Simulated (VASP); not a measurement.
# InP in VASP: a series of runs, part 2 of 2

VASP 6.6.1.

**5. Single point, PBE**

This run uses another cell than the first one.

File INCAR:

```
SYSTEM = InP
ALGO = Normal
DIPOL = 0.5 0.5 0.500
EDIFF = 1E-6
ENCUT = 400
GGA = PE
GGA_COMPAT = .FALSE.
IDIPOL = 3
ISIF = 2
ISMEAR = 0
LASPH = .TRUE.
LCHARG = .FALSE.
LDIPOL = .TRUE.
LREAL = .FALSE.
LWAVE = .FALSE.
NBANDS = 16
NELM = 120
NELMDL = -8
PREC = Accurate
SIGMA = 0.02
```

File KPOINTS:

```
k-points
0
G
  9 9 1
  0 0 0
```

File POSCAR:

```
InP
1.0
    4.2980000000      0.0000000000      0.0000000000
   -2.1490000000      3.7221771855      0.0000000000
    0.0000000000      0.0000000000     28.0000000000
In P
1 1
Direct
    0.3333333333      0.6666666667      0.5076607143
    0.6666666667      0.3333333333      0.4923392857
```

Potentials or basis: VASP PAW PBE potentials, release 64 (In_d, P).

Started as:

```console
> cat potpaw_PBE.64/In_d/POTCAR potpaw_PBE.64/P/POTCAR > POTCAR
> mpirun -np 1 vasp_std > vasp.out
```

OUTCAR:

```text
SYSTEM = InP
   EDIFF = 1E-6
   ENCUT = 400
   GGA = PE
   ISIF = 2
   ISMEAR = 0
   LASPH = .TRUE.
   LREAL = .FALSE.
   NELM = 120
   NELMDL = -8
   PREC = Accurate

 ion  position               nearest neighbor table
   1  0.333  0.667  0.508-   2 2.52   2 2.52   2 2.52
   2  0.667  0.333  0.492-   1 2.52   1 2.52   1 2.52

  LATTYP: Found a hexagonal cell.
 ALAT       =     4.2980000000
 C/A-ratio  =     6.5146579805

  Lattice vectors:

 A1 = (   4.2980000000,   0.0000000000,   0.0000000000)
 A2 = (  -2.1490000000,   3.7221771855,   0.0000000000)
 A3 = (   0.0000000000,   0.0000000000,  28.0000000000)

Analysis of symmetry for initial positions (statically):
=====================================================================
 Subroutine PRICEL returns:
 Original cell was already a primitive cell.

 Routine SETGRP: Setting up the symmetry group for a
 hexagonal supercell.

 Subroutine GETGRP returns: Found  6 space group operations
 (whereof  6 operations were pure point group operations)
 out of a pool of 24 trial point group operations.

The static configuration has the point symmetry C_3v.

Analysis of symmetry for dynamics (positions and initial velocities):
=====================================================================
 Subroutine PRICEL returns:
 Original cell was already a primitive cell.

 Routine SETGRP: Setting up the symmetry group for a
 hexagonal supercell.

 Subroutine GETGRP returns: Found  6 space group operations
 (whereof  6 operations were pure point group operations)
 out of a pool of 24 trial point group operations.

The dynamic configuration has the point symmetry C_3v.

 Subroutine INISYM returns: Found  6 space group operations
 (whereof  6 operations are pure point group operations),
 and found     1 'primitive' translations

----------------------------------------------------------------------------------------
[... 105 lines left out ...]
   GGA     = PE    functional components
   LHFCALC =     F    Hartree Fock is set to
   AEXX    =    0.0000 exact exchange contribution
   IVDW    =     0    specifies the selected vdW correction
   LEPSILON=     F    determine dielectric tensor
   LRPA    =     F    only Hartree local field effects (RPA)
 non-spin polarized calculation
 Gauss-broadening in eV      SIGMA  =   0.02
  energy-cutoff  :      400.00
  volume of cell :      447.94
 maximum number of plane-waves:      8173
 NGX is ok and might be reduce to    28
   NGX = 13   NGY = 13   NGZ = 91

 dipolmoment           0.000000      0.000000      0.000002 electrons x Angstroem

 number of electron      17.9999986 magnetization

 dipolmoment           0.000000      0.000000     -0.073976 electrons x Angstroem

 Free energy of the ion-electron system (eV)
  ---------------------------------------------------
  ext. energy  EPLUGINS =         0.00000000
  ---------------------------------------------------
  free energy    TOTEN  =        -7.52388208 eV

  energy without entropy =       -7.52388208  energy(sigma->0) =       -7.52388208

 E-fermi :  -3.8712     XC(G=0):  -1.5358

 val. band max:       -4.0083960687   @ k =   0.3333   0.3333   0.0000
 cond. band min:      -3.3811765091   @ k =   0.0000   0.0000   0.0000
 fundamental gap:      0.6272195596
 Fermi energy:        -3.8711645013

 k-point     1 :       0.0000    0.0000    0.0000
  band No.  band energies     occupation
      1     -18.1969      2.00000
      2     -18.0546      2.00000
      3     -18.0546      2.00000
      4     -17.9822      2.00000
      5     -17.9822      2.00000
      6     -13.9965      2.00000
[... 205 lines left out ...]
      3     -18.0345      2.00000
      4     -17.9941      2.00000
      5     -17.9565      2.00000
      6     -12.6216      2.00000
[... 8 lines left out ...]
     15       3.4961      0.00000
     16       3.6926      0.00000

------------------------ aborting loop because EDIFF is reached ----------------------------------------

 vacuum level on the upper side and lower side of the slab       (xc-potential included)        -0.417         0.403

  FORCE on cell =-STRESS in cart. coord.  units (eV):
  Direction    XX          YY          ZZ          XY          YZ          ZX
  --------------------------------------------------------------------------------------
  -------------------------------------------------------------------------------------
  Total       -1.1276765     -1.1276765     -0.0133323      0.0000000      0.0000000     -0.0000000
  in kB       -4.0334218     -4.0334218     -0.0476863      0.0000000      0.0000000     -0.0000000
  external PRESSURE =      -2.7048433 kB  Pullay stress =       0.0000000 kB

 VOLUME and BASIS-vectors are now :
 -----------------------------------------------------------------------------
  energy-cutoff  :      400.00
  volume of cell :      447.94
      direct lattice vectors                 reciprocal lattice vectors
     4.298000000  0.000000000  0.000000000     0.232666356  0.134329984  0.000000000
    -2.149000000  3.722177186  0.000000000     0.000000000  0.268659967  0.000000000
     0.000000000  0.000000000 28.000000000     0.000000000  0.000000000  0.035714286

 POSITION                                       TOTAL-FORCE (eV/Angst)
 -----------------------------------------------------------------------------------
     -0.00000      2.48145     14.21450         0.000000      0.000000      0.007074
      2.14900      1.24073     13.78550        -0.000000     -0.000000     -0.007074
 -----------------------------------------------------------------------------------
    total drift:                               -0.000000     -0.000000     -0.000496

  FREE ENERGIE OF THE ION-ELECTRON SYSTEM (eV)
  ---------------------------------------------------
  free  energy   TOTEN  =        -7.5238820830 eV

  energy  without entropy=       -7.5238820830  energy(sigma->0) =       -7.52388208

 vacuum level on the upper side and lower side of the slab         0.706         1.542
```

stdout:

```text
POSCAR found type information on POSCAR InP
 POSCAR found :  2 types and       2 ions
 scaLAPACK will be used
 LDA part: xc-table for (Slater+PW92), standard interpolation
 POSCAR, INCAR and KPOINTS ok, starting setup
 FFT: planning ... GRIDC
 FFT: planning ... GRID_SOFT
 FFT: planning ... GRID
 WAVECAR not read
 entering main loop
```

It took 1.7 min on 1 thread of Intel Xeon (Emerald Rapids), shared host; peak memory 0.39 GiB.

Results:

* Free energy: -7.5239 eV
* Largest force: 0.007 eV/Å
* Band gap on the k mesh: 0.63 eV (least direct gap 1.00 eV)

Forces in eV/Å, atoms in the order of the input:
```
In   0.000  0.000  0.007
P    0.000  0.000 -0.007
```

Caveat: semilocal functionals underestimate gaps, and a narrow one can read as zero; spin-orbit coupling is left out, which moves the levels of the heavy elements.

**6. The runs side by side**

| cell | gap on the mesh (eV) | largest force (eV/Å) |
| --- | --- | --- |
| a = 4.162, b = 4.162, c = 28.000 Å, angles 90.0, 90.0, 120.0°, 2 atoms, atomic positions A | 0.90 | 0.15 |
| a = 4.298, b = 4.298, c = 28.000 Å, angles 90.0, 90.0, 120.0°, 2 atoms, atomic positions B | 1.18 | 1.06 |
| a = 3.959, b = 3.959, c = 28.000 Å, angles 90.0, 90.0, 120.0°, 2 atoms, atomic positions C | 1.90 | 0.48 |
| a = 4.298, b = 4.298, c = 28.000 Å, angles 90.0, 90.0, 120.0°, 2 atoms, atomic positions D | 0.63 | 0.01 |

Alike in all rows: task single point; level PBE; potentials or basis VASP PAW PBE potentials, release 64 (In_d, P); no spin polarisation; k mesh 9 × 9 × 1; cutoff (eV) 400; smearing gaussian 0.02 eV.

Caveats: spin-orbit coupling is left out, which moves the levels of the heavy elements; semilocal functionals underestimate gaps, and a narrow one can read as zero (at least some runs).

Absolute energies hang on the potentials; compare differences alone.
